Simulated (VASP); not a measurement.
Here is a VASP 6.6.1 calculation.

File INCAR:

```
ALGO     = Normal         # electronic algorithm
EDIFF    = 1E-7           # SCF threshold, eV
ENCUT    = 520            # plane-wave cutoff, eV
GGA      = CA             # functional
ISIF     = 2              # what is computed and relaxed
ISMEAR   = 0              # smearing method
LASPH    = True           # aspherical terms in the spheres
LCHARG   = False          # write CHGCAR
LREAL    = False          # projectors in reciprocal space
LWAVE    = False          # write WAVECAR
NBANDS   = 12             # bands
NELM     = 100            # most SCF steps
PREC     = Accurate       # precision mode
SIGMA    = 0.15           # smearing width, eV
```

KPOINTS

```
k-points
0
Gamma
  18 18 18
```

POSCAR

```
Y
1.0
    1.3148972047      3.2872430118      3.2872430118
    3.2872430118      1.3148972047      3.2872430118
    3.2872430118      3.2872430118      1.3148972047
Y
1
Direct
    0.0000000000      0.0000000000      0.0000000000
```

Potentials or basis: VASP PAW LDA potentials, release 64 (Y_sv).

Command:

```console
$ cat potpaw_LDA.64/Y_sv/POTCAR > POTCAR
$ mpirun -np 1 vasp_std > vasp.out
```

**Question.** Predict the band gap on the k mesh.

**Answer.** Zero (an odd number of electrons rules out a gap without spin polarisation).

**Question.** Predict the pressure.

**Answer.** 12.5 GPa.

Stress tensor (GPa, compression positive):
```
 12.47 -12.47 -12.47
-12.47  12.47 -12.47
-12.47 -12.47  12.47
```

Caveat: the cell stands under pressure.

The LDA single point behind this took 6 min (wall time) on one MPI rank of Intel Xeon Platinum 8488C (Sapphire Rapids). The host was shared with other jobs, which can slow a run.
